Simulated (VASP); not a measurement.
# HfZr2Te6 (R-3) in VASP: single point with PBE

Aim: the single point of HfZr2Te6 with PBE.

All numbers are computed with VASP 6.6.1; they aren't measurements. Logs are shortened: lines on timing, memory, paths and dates and some standing lists are left out, and cuts for length are marked.

## 1. The cell of the first run

It takes space group R-3 (No. 148, trigonal). The conventional cell has a = 6.894 Å, b = 6.894 Å, c = 21.310 Å, α = 90.00°, β = 90.00°, γ = 120.00°. Within 3.8 Å of Zr (site symmetry 3) lie 6 Te at 2.92 Å. Hf (site symmetry -3) has 6 Te at 2.90 Å within 3.8 Å. Te (site symmetry 1) has 1 Hf at 2.90 Å and 2 Zr at 2.92 Å within 3.8 Å.

## 2. Single point, PBE

The input, INCAR:

```
SYSTEM = HfZr2Te6
PREC = Accurate
ENCUT = 520
EDIFF = 1E-6
ISMEAR = 0
SIGMA = 0.1
LREAL = .FALSE.
LASPH = .TRUE.
NELM = 80
ALGO = Normal
ISIF = 2
LWAVE = .FALSE.
LCHARG = .FALSE.
GGA = PE
NBANDS = 45
```

The input, KPOINTS:

```
regular mesh
0
G
  6 6 6
  0 0 0
```

The input, POSCAR:

```
HfZr2Te6
1.0
    3.4468150953      1.9900196231      7.1034947362
   -3.4468150953      1.9900196231      7.1034947362
    0.0000000000     -3.9800392462      7.1034947362
Zr Hf Te
2 1 6
Direct
    0.3333124482      0.3333124482      0.3333124482
    0.6666875518      0.6666875518      0.6666875518
    0.0000000000      0.0000000000      0.0000000000
    0.9161153068      0.5849389297      0.2473917354
    0.5849389297      0.2473917354      0.9161153068
    0.2473917354      0.9161153068      0.5849389297
    0.4150610703      0.7526082646      0.0838846932
    0.0838846932      0.4150610703      0.7526082646
    0.7526082646      0.0838846932      0.4150610703
```

Potentials or basis: VASP PAW PBE potentials, release 64 (Zr_sv, Hf_pv, Te).

Run with:

```
$ cat potpaw_PBE.64/Zr_sv/POTCAR potpaw_PBE.64/Hf_pv/POTCAR potpaw_PBE.64/Te/POTCAR > POTCAR
$ mpirun -np 1 vasp_std > vasp.out
```

OUTCAR:

```text
SYSTEM = HfZr2Te6
   PREC = Accurate
   ENCUT = 520
   EDIFF = 1E-6
   ISMEAR = 0
   LREAL = .FALSE.
   LASPH = .TRUE.
   NELM = 80
   ISIF = 2
   GGA = PE

 ion  position               nearest neighbor table
   1  0.333  0.333  0.333-   6 2.92   5 2.92   4 2.92   8 2.92   7 2.92   9 2.92
   2  0.667  0.667  0.667-   9 2.92   7 2.92   8 2.92   4 2.92   5 2.92   6 2.92
   3  0.000  0.000  0.000-   4 2.90   8 2.90   6 2.90   9 2.90   5 2.90   7 2.90
   4  0.916  0.585  0.247-   3 2.90   1 2.92   2 2.92
   5  0.585  0.247  0.916-   3 2.90   1 2.92   2 2.92
   6  0.247  0.916  0.585-   3 2.90   1 2.92   2 2.92
   7  0.415  0.753  0.084-   3 2.90   2 2.92   1 2.92
   8  0.084  0.415  0.753-   3 2.90   2 2.92   1 2.92
   9  0.753  0.084  0.415-   3 2.90   2 2.92   1 2.92

  LATTYP: Found a trigonal (rhomboedric) cell.
 ALAT       =     8.1425026785
 COS(alpha) =     0.6416147328

  Lattice vectors:

 A1 = (   3.4468150953,   1.9900196231,   7.1034947362)
 A2 = (  -3.4468150953,   1.9900196231,   7.1034947362)
 A3 = (   0.0000000000,  -3.9800392462,   7.1034947362)

Analysis of symmetry for initial positions (statically):
=====================================================================
 Subroutine PRICEL returns:
 Original cell was already a primitive cell.

 Routine SETGRP: Setting up the symmetry group for a
 trigonal (rhombohedral) supercell.

 Subroutine GETGRP returns: Found  6 space group operations
 (whereof  6 operations were pure point group operations)
 out of a pool of 12 trial point group operations.

The static configuration has the point symmetry S_6 .

Analysis of symmetry for dynamics (positions and initial velocities):
=====================================================================
 Subroutine PRICEL returns:
 Original cell was already a primitive cell.

 Routine SETGRP: Setting up the symmetry group for a
 trigonal (rhombohedral) supercell.

 Subroutine GETGRP returns: Found  6 space group operations
 (whereof  6 operations were pure point group operations)
 out of a pool of 12 trial point group operations.

The dynamic configuration has the point symmetry S_6 .

 Subroutine INISYM returns: Found  6 space group operations
 (whereof  6 operations are pure point group operations),
 and found     1 'primitive' translations

----------------------------------------------------------------------------------------

[... 114 lines left out ...]
   POTIM  = 0.5000    time-step for ionic-motion
   TEBEG  =    0.0;   TEEND  =   0.0 temperature during run
   PSTRESS=    0.0 pullay stress
   NELECT =      70.0000    total number of electrons
   NUPDOWN=      -1.0000    fix difference up-down
   EMIN   =  10.00;   EMAX   =-10.00  energy-range for DOS
   EFERMI =   0.00;   METHOD = LEGACY
   ISMEAR =     0;   SIGMA  =   0.10  broadening in eV -4-tet -1-fermi 0-gaus
   EFERMI_NEDOS =   21; number of points for ismear=-14 and -15
   IALGO  =     38    algorithm
   IMIX   =      4    mixing-type and parameters
     AMIX     =   0.40;   BMIX     =  1.00
     AMIX_MAG =   1.60;   BMIX_MAG =  1.00
  volume/ion in A,a.u.               =      32.48       219.21
  Fermi-wavevector in a.u.,A,eV,Ry     =   1.016579  1.921056 14.060718  1.033434
  Thomas-Fermi vector in A             =   2.149931
   LORBIT       =      0    0 simple, 1 ext, 2 COOP (PROOUT), +10 PAW based schemes
   GGA     = PE    functional components
   LHFCALC =     F    Hartree Fock is set to
   AEXX    =    0.0000 exact exchange contribution
   IVDW    =     0    specifies the selected vdW correction
   LEPSILON=     F    determine dielectric tensor
   LRPA    =     F    only Hartree local field effects (RPA)
 non-spin polarized calculation
 Gauss-broadening in eV      SIGMA  =   0.10
  energy-cutoff  :      520.00
  volume of cell :      292.35
 maximum number of plane-waves:      7886
 NGX is ok and might be reduce to    64
   NGX = 31   NGY = 31   NGZ = 31

 number of electron      70.0000000 magnetization

 Free energy of the ion-electron system (eV)
  ---------------------------------------------------
  ext. energy  EPLUGINS =         0.00000000
  ---------------------------------------------------
  free energy    TOTEN  =       -53.65769992 eV

  energy without entropy =      -53.64847438  energy(sigma->0) =      -53.65308715

 E-fermi :   5.3400     XC(G=0):  -9.1592

 val. band max:        5.2893730327   @ k =  -0.3333   0.1667   0.1667
 cond. band min:       5.3672355336   @ k =  -0.3333   0.3333   0.0000
 fundamental gap:      0.0778625009
 Fermi energy:         5.3399817898

 k-point     1 :       0.0000    0.0000    0.0000
  band No.  band energies     occupation
      1     -44.3472      2.00000
      2     -44.3427      2.00000
      3     -26.2075      2.00000
      4     -26.2075      2.00000
      5     -26.1582      2.00000
      6     -22.3924      2.00000
[... 1141 lines left out ...]
     44       7.7166      0.00000
     45       8.3641      0.00000

 [... further k-points ...]

------------------------ aborting loop because EDIFF is reached ----------------------------------------

  FORCE on cell =-STRESS in cart. coord.  units (eV):
  Direction    XX          YY          ZZ          XY          YZ          ZX
  --------------------------------------------------------------------------------------
  -------------------------------------------------------------------------------------
  Total       -0.0794574     -0.0794574     -0.0714523     -0.0000000      0.0000000      0.0000000
  in kB       -0.4354582     -0.4354582     -0.3915867     -0.0000001      0.0000000      0.0000000
  external PRESSURE =      -0.4208344 kB  Pullay stress =       0.0000000 kB

 VOLUME and BASIS-vectors are now :
 -----------------------------------------------------------------------------
  energy-cutoff  :      520.00
  volume of cell :      292.35
      direct lattice vectors                 reciprocal lattice vectors
     3.446815095  1.990019623  7.103494736     0.145061451  0.083751268  0.046925259
    -3.446815095  1.990019623  7.103494736    -0.145061451  0.083751268  0.046925259
     0.000000000 -3.980039246  7.103494736     0.000000000 -0.167502536  0.046925259

 POSITION                                       TOTAL-FORCE (eV/Angst)
 -----------------------------------------------------------------------------------
      0.00000      0.00000      7.10305        -0.000000      0.000000     -0.000033
      0.00000      0.00000     14.20743        -0.000000      0.000000      0.000033
      0.00000      0.00000      0.00000        -0.000000      0.000000      0.000000
      1.14150      2.00250     12.42008        -0.008619      0.014831      0.001992
      1.16346     -1.98982     12.42008         0.017153      0.000049      0.001992
     -2.30497     -0.01268     12.42008        -0.008534     -0.014879      0.001992
     -1.16346      1.98982      8.89041        -0.017153     -0.000049     -0.001992
     -1.14150     -2.00250      8.89041         0.008619     -0.014831     -0.001992
      2.30497      0.01268      8.89041         0.008534      0.014879     -0.001992
 -----------------------------------------------------------------------------------
    total drift:                               -0.000000      0.000000     -0.000000

  FREE ENERGIE OF THE ION-ELECTRON SYSTEM (eV)
  ---------------------------------------------------
  free  energy   TOTEN  =       -53.6576999233 eV

  energy  without entropy=      -53.6484743797  energy(sigma->0) =      -53.65308715
```

Run time: 30 min. Hardware: 1 thread of Intel Xeon 8259CL, shared host; peak memory 0.84 GiB.

Results:

```yaml
Free_energy: -53.6577 eV
Pressure: 0.0 GPa
Largest_force: 0.017 eV/Å
Band_gap_on_the_k_mesh: zero (bands 35 and 36 overlap by 0.60 eV)
```

Forces on the atoms (eV/Å):
```
Zr   0.000  0.000  0.000
Zr   0.000  0.000  0.000
Hf   0.000  0.000  0.000
Te  -0.009  0.015  0.002
Te   0.017  0.000  0.002
Te  -0.009 -0.015  0.002
Te  -0.017  0.000 -0.002
Te   0.009 -0.015 -0.002
Te   0.009  0.015 -0.002
```

Caveat: spin-orbit coupling is left out, which moves the levels of the heavy elements.

The gap in the log of VASP goes by the Fermi energy; the results here count the filled bands.